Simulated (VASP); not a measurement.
Wanted: the native input for a VASP 6.6.1 run.

```yaml
Task: single point
Functional: PBE
Dispersion: D3(BJ)
Potentials_or_basis: VASP PAW PBE potentials, release 64 (Si, S, Te)
Cutoff: 400 eV
k_mesh: 15 × 15 × 1
Occupations: gaussian, width 0.1 eV
Spin: no spin polarisation
Dipole_correction: yes
Further_INCAR_settings: ALGO = Normal; EDIFF = 1e-06; NBANDS = 15; NELMDL = -8
```

The structure of SiTeS lies in POSCAR:

```
SiTeS
1.0
    3.4276986882      0.0000000000      0.0000000000
   -1.7138493441      2.9684741405      0.0000000000
    0.0000000000      0.0000000000     32.0000000000
Si S Te
1 1 1
Direct
    0.0000000000      0.0000000000      0.5100626973
    0.3333333333      0.6666666667      0.5513804164
    0.3333333333      0.6666666667      0.4385568863
```

This cell differs from its parent crystal: biaxial strain +0.040, then relaxed in part.

One way to write it, as run:

INCAR

```
PREC = Accurate
ENCUT = 400
EDIFF = 1E-6
ISMEAR = 0
SIGMA = 0.1
LREAL = False
LASPH = True
NELM = 120
ALGO = Normal
ISIF = 2
LWAVE = False
LCHARG = True
LDIPOL = True
IDIPOL = 3
DIPOL = 0.5 0.5 0.500
GGA = PE
IVDW = 12
LELF = True
LVHAR = True
LVACPOTAV = True
NBANDS = 15
GGA_COMPAT = False
NELMDL = -8
```

KPOINTS

```
regular mesh
0
Gamma
  15 15 1
```

Potentials or basis: VASP PAW PBE potentials, release 64 (Si, S, Te).

Launch:

```console
$ cat potpaw_PBE.64/Si/POTCAR potpaw_PBE.64/S/POTCAR potpaw_PBE.64/Te/POTCAR > POTCAR
$ mpirun -np 1 vasp_std > vasp.out
```

Results of the run:

The largest force is 0.037 eV/Å and the band gap on the k mesh is zero (bands 8 and 9 overlap by 2.98 eV). The dispersion energy per atom is -0.275 eV, the work function of the upper face is 5.03 eV and the work function of the lower face is 4.74 eV.

Caveat: the cell differs from its parent crystal (biaxial strain +0.040, then relaxed in part); spin-orbit coupling is left out, which moves the levels of the heavy elements.

Run time: 2.5 min on 1 thread of Intel Xeon 8481C (shared host), peak memory 0.39 GiB.
